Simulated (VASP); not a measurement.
# Co (P-3m1) in VASP: single point with PBEsol

Aim: the single point of Co with PBEsol.

Program: VASP 6.6.1. These are calculated values, not measurements. Logs are shortened: lines on timing, memory, paths and dates and some standing lists are left out, and cuts for length are marked.

**1. The cell of the first run**

It takes space group P-3m1 (No. 164, trigonal). Conventional cell: a = 2.487 Å, b = 2.487 Å, c = 4.063 Å, α = 90.00°, β = 90.00°, γ = 120.00°. Co (site symmetry 3m) has 12 Co at 2.42 to 2.55 Å within 3.2 Å.

**2. Single point, PBEsol**

INCAR reads:

```
SYSTEM = Co
  ALGO = Normal
  EDIFF = 1E-6
  ENCUT = 690
  GGA = PS
  GGA_COMPAT = .False.
  ISIF = 2
  ISMEAR = -1
  LASPH = .True.
  LCHARG = .False.
  LREAL = .False.
  LWAVE = .False.
  NBANDS = 24
  NELM = 120
  PREC = Accurate
  SIGMA = 0.1
```

KPOINTS reads:

```
k-points
0
Gamma
  15 15 8
  0 0 0
```

POSCAR reads:

```
Co
1.0
    2.4873648700      0.0000000000      0.0000000000
   -1.2436824400      2.1541211700      0.0000000000
    0.0000000000      0.0000000000      4.0632895000
Co
2
Direct
    0.6666666667      0.3333333333      0.2598610000
    0.3333333333      0.6666666667      0.7401390000
```

Potentials or basis: VASP PAW PBE potentials, release 64 (Co_sv).

On the command line:

```
cat potpaw_PBE.64/Co_sv/POTCAR > POTCAR
mpirun -np 1 vasp_std > vasp.out
```

OUTCAR:

```text
SYSTEM = Co
   EDIFF = 1E-6
   ENCUT = 690
   GGA = PS
   ISIF = 2
   ISMEAR = -1
   LASPH = .True.
   LREAL = .False.
   NELM = 120
   PREC = Accurate

 ion  position               nearest neighbor table
   1  0.667  0.333  0.260-   2 2.42   2 2.42   2 2.42
   2  0.333  0.667  0.740-   1 2.42   1 2.42   1 2.42

  LATTYP: Found a hexagonal cell.
 ALAT       =     2.4873648700
 C/A-ratio  =     1.6335719576

  Lattice vectors:

 A1 = (   2.4873648700,   0.0000000000,   0.0000000000)
 A2 = (  -1.2436824400,   2.1541211700,   0.0000000000)
 A3 = (   0.0000000000,   0.0000000000,   4.0632895000)

Analysis of symmetry for initial positions (statically):
=====================================================================
 Subroutine PRICEL returns:
 Original cell was already a primitive cell.

 Routine SETGRP: Setting up the symmetry group for a
 hexagonal supercell.

 Subroutine GETGRP returns: Found 12 space group operations
 (whereof 12 operations were pure point group operations)
 out of a pool of 24 trial point group operations.

The static configuration has the point symmetry D_3d.

Analysis of symmetry for dynamics (positions and initial velocities):
=====================================================================
 Subroutine PRICEL returns:
 Original cell was already a primitive cell.

 Routine SETGRP: Setting up the symmetry group for a
 hexagonal supercell.

 Subroutine GETGRP returns: Found 12 space group operations
 (whereof 12 operations were pure point group operations)
 out of a pool of 24 trial point group operations.

The dynamic configuration has the point symmetry D_3d.

 Subroutine INISYM returns: Found 12 space group operations
 (whereof 12 operations are pure point group operations),
 and found     1 'primitive' translations

----------------------------------------------------------------------------------------

                                     Primitive cell

  volume of cell :      21.7715

  direct lattice vectors                    reciprocal lattice vectors
     2.487364870  0.000000000  0.000000000     0.402031890  0.232113220  0.000000000
    -1.243682440  2.154121170  0.000000000     0.000000000  0.464226439  0.000000000
     0.000000000  0.000000000  4.063289500     0.000000000  0.000000000  0.246106018

  length of vectors
     2.487364870  2.487364876  4.063289500     0.464226440  0.464226439  0.246106018

  position of ions in fractional coordinates (direct lattice)
     0.666666667  0.333333333  0.259861000
     0.333333333  0.666666667  0.740139000

  ion indices of the primitive-cell ions
   primitive index   ion index
                 1           1
                 2           2

----------------------------------------------------------------------------------------

 KPOINTS: k-points

Automatic generation of k-mesh.
 Grid dimensions read from file:
 generate k-points for:   15   15    8

 Generating k-lattice:

  Cartesian coordinates                     Fractional coordinates (reciprocal lattice)
     0.026802126  0.015474215  0.000000000     0.066666667  0.000000000  0.000000000
     0.000000000  0.030948429  0.000000000     0.000000000  0.066666667  0.000000000
     0.000000000  0.000000000  0.030763252     0.000000000  0.000000000  0.125000000

  Length of vectors
     0.030948429  0.030948429  0.030763252

  Shift w.r.t. Gamma in fractional coordinates (k-lattice)
     0.000000000  0.000000000  0.000000000

 Subroutine IBZKPT returns following result:
 ===========================================

 Found    192 irreducible k-points:

 Following reciprocal coordinates:
            Coordinates               Weight
  0.000000  0.000000  0.000000      1.000000
  0.066667  0.000000  0.000000      6.000000
  0.133333 -0.000000  0.000000      6.000000
  0.200000  0.000000  0.000000      6.000000
  0.266667 -0.000000  0.000000      6.000000
  0.333333  0.000000  0.000000      6.000000
[... 16 lines left out ...]
  0.333333  0.200000  0.000000     12.000000
  0.400000  0.200000  0.000000      6.000000
 [... further k-points ...]
   k-points           NKPTS =    192   k-points in BZ     NKDIM =    192   number of bands    NBANDS=     24
   number of dos      NEDOS =    301   number of ions     NIONS =      2
   total plane-waves  NPLWV =  20736
   dimension x,y,z NGX =    24 NGY =   24 NGZ =   36
   dimension x,y,z NGXF=    48 NGYF=   48 NGZF=   72
   ions per type =               2
   NGX,Y,Z   is equivalent  to a cutoff of  16.04, 16.04, 14.73 a.u.
   NGXF,Y,Z  is equivalent  to a cutoff of  32.08, 32.08, 29.46 a.u.
 SYSTEM =  Co
   PREC   = accura    normal or accurate (medium, high low for compatibility)
   ISTART =      0    job   : 0-new  1-cont  2-samecut
   ICHARG =      2    charge: 1-file 2-atom 10-const
   ISPIN  =      1    spin polarized calculation?
   LNONCOLLINEAR =      F non collinear calculations
   LSORBIT =      F    spin-orbit coupling
   LASPH  =      T    aspherical Exc in radial PAW
   ENCUT  =  690.0 eV  50.71 Ry    7.12 a.u.   5.33  5.33  8.70*2*pi/ulx,y,z
   NELM   =    120;   NELMIN=  2; NELMDL= -5     # of ELM steps
   EDIFF  = 0.1E-05   stopping-criterion for ELM
   LREAL  =      F    real-space projection
[... 7 lines left out ...]
   TEBEG  =    0.0;   TEEND  =   0.0 temperature during run
   PSTRESS=    0.0 pullay stress
   NELECT =      34.0000    total number of electrons
   NUPDOWN=      -1.0000    fix difference up-down
   EMIN   =  10.00;   EMAX   =-10.00  energy-range for DOS
   EFERMI =   0.00;   METHOD = LEGACY
   ISMEAR =    -1;   SIGMA  =   0.10  broadening in eV -4-tet -1-fermi 0-gaus
   EFERMI_NEDOS =   21; number of points for ismear=-14 and -15
   IALGO  =     38    algorithm
   IMIX   =      4    mixing-type and parameters
     AMIX     =   0.40;   BMIX     =  1.00
     AMIX_MAG =   1.60;   BMIX_MAG =  1.00
  volume/ion in A,a.u.               =      10.89        73.46
  Fermi-wavevector in a.u.,A,eV,Ry     =   1.899351  3.589254 49.083508  3.607536
  Thomas-Fermi vector in A             =   2.938709
   LORBIT       =      0    0 simple, 1 ext, 2 COOP (PROOUT), +10 PAW based schemes
   GGA     = PS    functional components
   LHFCALC =     F    Hartree Fock is set to
   AEXX    =    0.0000 exact exchange contribution
   IVDW    =     0    specifies the selected vdW correction
   LEPSILON=     F    determine dielectric tensor
   LRPA    =     F    only Hartree local field effects (RPA)
 non-spin polarized calculation
  energy-cutoff  :      690.00
  volume of cell :       21.77
 maximum number of plane-waves:       917
 NGX is ok and might be reduce to    24

 number of electron      34.0000002 magnetization

 Free energy of the ion-electron system (eV)
  ---------------------------------------------------
  ext. energy  EPLUGINS =         0.00000000
  ---------------------------------------------------
  free energy    TOTEN  =       -15.21140426 eV

  energy without entropy =      -15.02483184  energy(sigma->0) =      -15.11811805

 E-fermi :  11.6948     XC(G=0): -14.0847

 val. band max:       11.6894576565   @ k =   0.2000   0.1333   0.3750
 cond. band min:      11.6985180565   @ k =   0.3333   0.3333   0.1250
 fundamental gap:      0.0090604000
 Fermi energy:        11.6947995450

 k-point     1 :       0.0000    0.0000    0.0000
  band No.  band energies     occupation
      1     -83.0905      2.00000
      2     -83.0313      2.00000
      3     -46.6492      2.00000
      4     -46.3476      2.00000
      5     -46.3476      2.00000
      6     -46.3093      2.00000
[... 16 lines left out ...]
     23      36.3923      0.00000
     24      36.4518      0.00000

 k-point     2 :       0.0667    0.0000    0.0000
  band No.  band energies     occupation
      1     -83.0883      2.00000
      2     -83.0302      2.00000
      3     -46.6445      2.00000
      4     -46.3588      2.00000
      5     -46.3508      2.00000
      6     -46.3107      2.00000
[... 16 lines left out ...]
     23      34.4532      0.00000
     24      34.7801      0.00000

 k-point     3 :       0.1333   -0.0000    0.0000
  band No.  band energies     occupation
      1     -83.0820      2.00000
      2     -83.0274      2.00000
      3     -46.6307      2.00000
      4     -46.3903      2.00000
      5     -46.3606      2.00000
      6     -46.3403      2.00000
[... 16 lines left out ...]
     23      32.8243      0.00000
     24      33.5754      0.00000

 k-point     4 :       0.2000    0.0000    0.0000
  band No.  band energies     occupation
      1     -83.0726      2.00000
      2     -83.0234      2.00000
      3     -46.6097      2.00000
      4     -46.4360      2.00000
      5     -46.3855      2.00000
      6     -46.3746      2.00000
[... 16 lines left out ...]
     23      31.0290      0.00000
     24      32.8306      0.00000

 k-point     5 :       0.2667   -0.0000    0.0000
  band No.  band energies     occupation
      1     -83.0614      2.00000
      2     -83.0192      2.00000
      3     -46.5841      2.00000
      4     -46.4885      2.00000
      5     -46.4361      2.00000
      6     -46.3905      2.00000
[... 16 lines left out ...]
     23      29.4543      0.00000
     24      31.0459      0.00000

 k-point     6 :       0.3333    0.0000    0.0000
  band No.  band energies     occupation
      1     -83.0499      2.00000
      2     -83.0159      2.00000
      3     -46.5604      2.00000
      4     -46.5377      2.00000
      5     -46.4805      2.00000
      6     -46.4054      2.00000
[... 16 lines left out ...]
     23      28.1609      0.00000
     24      28.6703      0.00000
[... 379 lines left out ...]
 k-point    21 :       0.2000    0.2000    0.0000
  band No.  band energies     occupation
      1     -83.0471      2.00000
      2     -83.0152      2.00000
      3     -46.5532      2.00000
      4     -46.5105      2.00000
      5     -46.5015      2.00000
      6     -46.4096      2.00000
[... 16 lines left out ...]
     23      23.3539      0.00000
     24      30.2207      0.00000

 k-point    22 :       0.2667    0.2000    0.0000
  band No.  band energies     occupation
      1     -83.0375      2.00000
      2     -83.0139      2.00000
      3     -46.5519      2.00000
      4     -46.5296      2.00000
      5     -46.5040      2.00000
      6     -46.4330      2.00000
[... 16 lines left out ...]
     23      22.5086      0.00000
     24      28.2701      0.00000

 k-point    23 :       0.3333    0.2000    0.0000
  band No.  band energies     occupation
      1     -83.0300      2.00000
      2     -83.0141      2.00000
      3     -46.5695      2.00000
      4     -46.5335      2.00000
      5     -46.4862      2.00000
      6     -46.4549      2.00000
[... 16 lines left out ...]
     23      22.5924      0.00000
     24      26.2576      0.00000

 k-point    24 :       0.4000    0.2000    0.0000
  band No.  band energies     occupation
      1     -83.0267      2.00000
      2     -83.0147      2.00000
      3     -46.5767      2.00000
      4     -46.5335      2.00000
      5     -46.4742      2.00000
      6     -46.4666      2.00000
[... 16 lines left out ...]
     23      23.2440      0.00000
     24      25.0119      0.00000

 [... further k-points ...]
[... 5 lines left out ...]
  --------------------------------------------------------------------------------------
  -------------------------------------------------------------------------------------
  Total       -2.7546179     -2.7546179     -3.1673179      0.0000000      0.0000000      0.0000000
  in kB     -202.7143783   -202.7143791   -233.0852801      0.0000005      0.0000000      0.0000000
  external PRESSURE =    -212.8380125 kB  Pullay stress =       0.0000000 kB

 VOLUME and BASIS-vectors are now :
 -----------------------------------------------------------------------------
  energy-cutoff  :      690.00
  volume of cell :       21.77
      direct lattice vectors                 reciprocal lattice vectors
     2.487364870  0.000000000  0.000000000     0.402031890  0.232113220  0.000000000
    -1.243682440  2.154121170  0.000000000     0.000000000  0.464226439  0.000000000
     0.000000000  0.000000000  4.063289500     0.000000000  0.000000000  0.246106018

 POSITION                                       TOTAL-FORCE (eV/Angst)
 -----------------------------------------------------------------------------------
      1.24368      0.71804      1.05589         0.000000      0.000000     -0.521061
     -0.00000      1.43608      3.00740        -0.000000     -0.000000      0.521061
 -----------------------------------------------------------------------------------
    total drift:                                0.000000     -0.000000      0.000000

  FREE ENERGIE OF THE ION-ELECTRON SYSTEM (eV)
  ---------------------------------------------------
  free  energy   TOTEN  =       -15.2114042595 eV

  energy  without entropy=      -15.0248318389  energy(sigma->0) =      -15.11811805
```

Wall time 2.5 min (1 thread of AMD EPYC 7R13 (Zen 3), shared host); peak memory 0.21 GiB.

Results:

| Property | Result |
| --- | --- |
| Free energy | -15.2114 eV |
| Pressure | -21.3 GPa |
| Largest force | 0.521 eV/Å |
| Band gap on the k mesh | zero (bands 17 and 18 overlap by 1.39 eV) |

Forces in eV/Å, atoms in the order of the input:
```
Co   0.000  0.000 -0.521
Co   0.000  0.000  0.521
```

Levels at points of the mesh, in eV from the Fermi level:
```tsv
k point	band 14	band 15	band 16	band 17	band 18	band 19	band 20	band 21
(0.00, 0.00, 0.00)	-1.47	-1.47	-0.98	-0.98	-0.21	0.12	0.12	6.61
(0.00, 0.00, 0.50)	-1.84	-1.82	-1.82	-0.29	-0.29	-0.12	-0.12	14.28
```

Caveat: the cell stands under tension; the PAW data sets were made with another functional, which shifts forces and pressure a little; the run has no spin polarisation. Spin polarisation is off, so any magnetic state and its effect on volume and gap are missing.
